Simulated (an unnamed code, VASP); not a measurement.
BN: VASP beside the unnamed code

File POSCAR:

```
BN
1.0
    0.0000000000      1.8589702290      1.7813838459
    1.8589702290      0.0000000000      1.7813838459
    1.8589702290      1.8589702290      0.0000000000
B N
1 1
Direct
    0.0000000000      0.0000000000      0.0000000000
    0.2500000000      0.2500000000      0.2500000000
```

File INCAR.step1:

```
PREC     = Accurate       # precision mode
ENCUT    = 520            # plane-wave cutoff, eV
EDIFF    = 1E-5           # SCF threshold, eV
ISMEAR   = 0              # smearing method
SIGMA    = 0.01           # smearing width, eV
LREAL    = False          # projectors in reciprocal space
LASPH    = True           # aspherical terms in the spheres
NELM     = 60             # most SCF steps
ALGO     = Normal         # electronic algorithm
ISIF     = 2              # what is computed and relaxed
LWAVE    = True           # write WAVECAR
GGA      = PE             # functional
NBANDS   = 11             # bands
```

File INCAR.step2:

```
PREC     = Accurate       # precision mode
ENCUT    = 520            # plane-wave cutoff, eV
EDIFF    = 1E-6           # SCF threshold, eV
ISMEAR   = 0              # smearing method
SIGMA    = 0.01           # smearing width, eV
LREAL    = False          # projectors in reciprocal space
LASPH    = True           # aspherical terms in the spheres
NELM     = 60             # most SCF steps
ALGO     = Normal         # electronic algorithm
ISIF     = 2              # what is computed and relaxed
LWAVE    = False          # write WAVECAR
LCHARG   = True           # write CHGCAR
GGA      = PE             # functional
LHFCALC  = True           # exact exchange
HFSCREEN = 0.2079         # screening, 1/A
PRECFOCK = Normal       
LELF     = True           # ELF
LVHAR    = True         
ISTART   = 1            
NBANDS   = 11             # bands
```

Contents of KPOINTS:

```
Automatic mesh
0
Gamma
  8 8 8
```

Input for the unnamed code:

```yaml
crystal:
  lattice:
    - [0.0, 1.858970229, 1.7813838459]
    - [1.858970229, 0.0, 1.7813838459]
    - [1.858970229, 1.858970229, 0.0]
  atoms:
    - { symbol: B, position: [0.0, 0.0, 0.0] }
    - { symbol: "N", position: [0.25, 0.25, 0.25] }
kpoints:
  mp_grid: { grid: [8, 8, 8] }
  band_path:
    path:
      - [0.0, 0.0, 0.0]
      - [-0.5, -0.5, 0.0]
      - [-0.375, -0.375, 0.25]
      - [-0.375, 0.0, 0.375]
      - [0.0, 0.0, 0.5]
      - [-0.5, -0.25, 0.25]
    npoints: 1
hamiltonian:
  xc: hse06
scf:
  occupations: { method: fixed }
  n_extra_bands: 4
output:
  forces: true
  stress: true
  eigenvalues: true
```

Change from the starting cell: epitaxial_xy strain +3.0%.

Alike in both runs: task single point; functional HSE06; k mesh 8 × 8 × 8; no spin polarisation.

|  | VASP | unnamed code |
| --- | --- | --- |
| version | VASP 6.6.1 | unnamed code |
| potentials or method | VASP PAW PBE potentials, release 64 (B, N) | plane waves, PAW |
| plane-wave cutoff (eV) | 520 | 420 |
| occupations | gaussian, width 0.01 eV | fixed |
| valence electrons in the cell | 8 | 8 |

```csv
,VASP,unnamed code,unnamed code less VASP
gap on the k mesh at the Fermi level (eV),5.00,5.01,+0.013
pressure (GPa),-20.5,-20.9,-0.35
"traceless stress, the component that is largest in VASP (GPa)",16.62,16.62,-0.001
```

The unnamed code's warnings: stress exchange threshold loose, stress scf threshold loose.

Time and hardware:

- unnamed code: 34 s of wall time on 1 NVIDIA H100 GPU, with 2 threads of an AMD EPYC 7R13 (Zen 3).

Each run was timed once on a host shared with other jobs, which can slow it. A run may also have computed things that aren't shown. The unnamed code was a development build. These times show the scale of the cost.
